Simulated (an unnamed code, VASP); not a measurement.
## One calculation of LiCl, two programs

Contents of INCAR:

```
PREC = Accurate
ENCUT = 750
EDIFF = 1E-6
ISMEAR = 0
SIGMA = 0.01
LREAL = False
LASPH = True
NELM = 120
ALGO = Normal
ISIF = 2
LWAVE = False
LCHARG = True
GGA = PE
LELF = True
LVHAR = True
NBANDS = 12
GGA_COMPAT = False
```

Contents of KPOINTS:

```
regular mesh
0
Gamma
  5 5 5
```

The input POSCAR:

```
LiCl
1.0
    0.0000000000      2.5560252063      2.5560252063
    2.5560252063      0.0000000000      2.5560252063
    2.5560252063      2.5560252063      0.0000000000
Li Cl
1 1
Direct
    0.0000000000      0.0000000000      0.0000000000
    0.5000000000      0.5000000000      0.5000000000
```

Input for the unnamed code:

```yaml
crystal:
  lattice:
    - [0.0, 2.5560252063, 2.5560252063]
    - [2.5560252063, 0.0, 2.5560252063]
    - [2.5560252063, 2.5560252063, 0.0]
  atoms:
    - { symbol: Li, position: [0.0, 0.0, 0.0] }
    - { symbol: Cl, position: [0.5, 0.5, 0.5] }
kpoints:
  mp_grid: { grid: [5, 5, 5] }
hamiltonian:
  xc: pbe
scf:
  occupations: { method: fixed }
  n_extra_bands: 4
output:
  forces: true
  stress: true
  eigenvalues: true
```

Alike in both runs: task single point; functional PBE; k mesh 5 × 5 × 5; no spin polarisation.

```csv
,VASP,unnamed code
version,VASP 6.6.1,unnamed code
potentials or method,"VASP PAW PBE potentials, release 64 (Li_sv, Cl)",plane waves
plane-wave cutoff (eV),750,420
occupations,"gaussian, width 0.01 eV",fixed
valence electrons in the cell,10,10
```

```tsv
	VASP	unnamed code	unnamed code less VASP
gap on the k mesh at the Fermi level (eV)	6.39	6.39	-0.007
pressure (GPa)	0.7	0.8	+0.09
```

The k mesh is coarse, so the values compare programs but aren't converged.

Cost of the runs:

|  | unnamed code | VASP |
| --- | --- | --- |
| wall time | 0.37 s | not given |
| run on | 4 threads | 1 core |
| processor | Arm Neoverse N1 | AMD EPYC 7R13 |
| launch command | `dft run input.yaml --threads 4 --pin off --max-ram 3686MiB --backend cpu --events-out ev --progress --plain --runs-dir out` | `mpirun -np 1 vasp_std > vasp.out` |

Each run was timed once on a host shared with other jobs, which can slow it. A time includes anything else that the run computed. The unnamed code was a development build. These times show the scale of the cost.
